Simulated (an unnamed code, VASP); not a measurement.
**Two plane-wave programs on WSe2**

```
W Se
1.0
     3.27898    0.00000    0.00000
    -1.63949    2.83968    0.00000
     0.00000    0.00000   12.78863
W Se
2 4
Direct
  0.66667 0.33333 0.25002
  0.33333 0.66667 0.74998
  0.33333 0.66667 0.38172
  0.66667 0.33333 0.88168
  0.33333 0.66667 0.11832
  0.66667 0.33333 0.61828
```

Alike in both runs: functional PBE; dispersion D3(BJ); k mesh 12 × 12 × 2; occupations gaussian, width 0.02 eV; no spin polarisation.

The unnamed code relaxed the structure, and its values are those at the end. VASP's run is a single point on that final structure, the one shown.

```csv
,VASP,unnamed code
version,VASP 6.6.1,unnamed code
potentials or method,"VASP PAW PBE potentials, release 64 (W_sv, Se)","scalar-relativistic, plane waves, PAW"
plane-wave cutoff (eV),520,420
valence electrons in the cell,52,92
```

|  | VASP | unnamed code | unnamed code less VASP |
| --- | --- | --- | --- |
| gap on the k mesh at the Fermi level (eV) | 0.89 | 0.90 | +0.005 |
| least direct gap on the mesh (eV) | 1.56 | 1.57 | +0.003 |
| pressure (GPa) | 0.3 | 0.0 | -0.32 |
| rms of the force components (eV/Å) | 0.023 | 0.000 | -0.0229 |

VASP's potentials hold 52 valence electrons a cell and the unnamed code's 92, so a difference there can come from the potentials and not from the codes.

Neither program's run includes spin-orbit coupling.

Cost of the runs:

|  | unnamed code | VASP |
| --- | --- | --- |
| wall time | 63 s | not given |
| run on | 2 threads | 1 core |
| processor | Arm Neoverse V1 | AMD EPYC 9R45 (Zen 5) |
| launch command | `dft run input.yaml --threads 2 --pin off --max-ram 5120MiB --backend cpu --events-out ev --progress --plain --runs-dir out` | `mpirun -np 1 vasp_std > vasp.out` |

Each run was timed once on a shared host, so it is rough. The unnamed code's time covers its whole relaxation, of 7 steps. The unnamed code was a development build.
